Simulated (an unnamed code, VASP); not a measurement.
# TiO2 in VASP and in the unnamed code

Contents of INCAR:

```
PREC = Accurate
ENCUT = 520
EDIFF = 1E-7
ISMEAR = -1
SIGMA = 0.02
LREAL = False
LASPH = True
NELM = 80
ALGO = Normal
ISIF = 2
LWAVE = False
LCHARG = True
GGA = PE
LELF = True
LVHAR = True
NBANDS = 19
```

The input KPOINTS:

```
Automatic mesh
0
Gamma
  10 10 10
```

File POSCAR:

```
TiO2
1.0
    0.0645545470      2.4613817874      2.4613817874
    2.4613817874      0.0645545470      2.4613817874
    2.4613817874      2.4613817874      0.0645545470
Ti O
1 2
Direct
    0.0000000000      0.0000000000      0.0000000000
    0.2490957144      0.2490957144      0.2490957144
    0.7509042856      0.7509042856      0.7509042856
```

Input for the unnamed code:

```yaml
crystal:
  lattice:
    - [0.064554547, 2.4613817874, 2.4613817874]
    - [2.4613817874, 0.064554547, 2.4613817874]
    - [2.4613817874, 2.4613817874, 0.064554547]
  atoms:
    - { symbol: Ti, position: [0.0, 0.0, 0.0] }
    - { symbol: O, position: [0.2490957144, 0.2490957144, 0.2490957144] }
    - { symbol: O, position: [0.7509042856, 0.7509042856, 0.7509042856] }
kpoints:
  mp_grid: { grid: [10, 10, 10] }
  band_path:
    path:
      - [0.0, 0.0, 0.0]
      - [0.5, 0.0, 0.5]
      - [0.625, 0.25, 0.625]
      - [0.375, 0.375, 0.75]
      - [0.5, 0.5, 0.5]
      - [0.5, 0.25, 0.75]
    npoints: 1
hamiltonian:
  xc: pbe
scf:
  occupations: { method: fermi_dirac, width: 0.02 }
  n_extra_bands: 4
output:
  forces: true
  stress: true
  eigenvalues: true
```

Change from the starting cell: shear_111 strain +4.0%.

Alike in both runs: task single point; functional PBE; k mesh 10 × 10 × 10; occupations fermi-dirac, width 0.02 eV; no spin polarisation.

```csv
,VASP,unnamed code
version,VASP 6.6.1,unnamed code
potentials or method,"VASP PAW PBE potentials, release 64 (Ti_sv, O)","plane waves, PAW"
plane-wave cutoff (eV),520,420
valence electrons in the cell,24,24
```

|  | VASP | unnamed code | unnamed code less VASP |
| --- | --- | --- | --- |
| gap on the k mesh at the Fermi level (eV) | 1.11 | 1.12 | +0.017 |
| pressure (GPa) | -3.1 | -3.9 | -0.75 |
| traceless stress, the component that is largest in VASP (GPa) | -0.73 | -0.66 | +0.062 |
| rms of the force components (eV/Å) | 0.017 | 0.012 | -0.0051 |

Atom by atom the forces differ by 0.005 eV/Å (rms over components). With one functional, cell and mesh, what is left measures potentials, basis and numerics.

Cost of the runs:

|  | VASP | unnamed code |
| --- | --- | --- |
| wall time | not given | 1.1 s |
| run on | 1 core | 4 threads |
| processor | AMD EPYC 7571 | not recorded |
| launch command | `mpirun -np 1 vasp_std > vasp.out` | `dft run input.yaml --threads 4 --pin off --max-ram 3686MiB --backend cpu --events-out ev --progress --plain --runs-dir out` |

Each run was timed once on a shared host, so it is rough. A run may also have computed things that aren't shown. The unnamed code was a development build. These times show the scale of the cost.
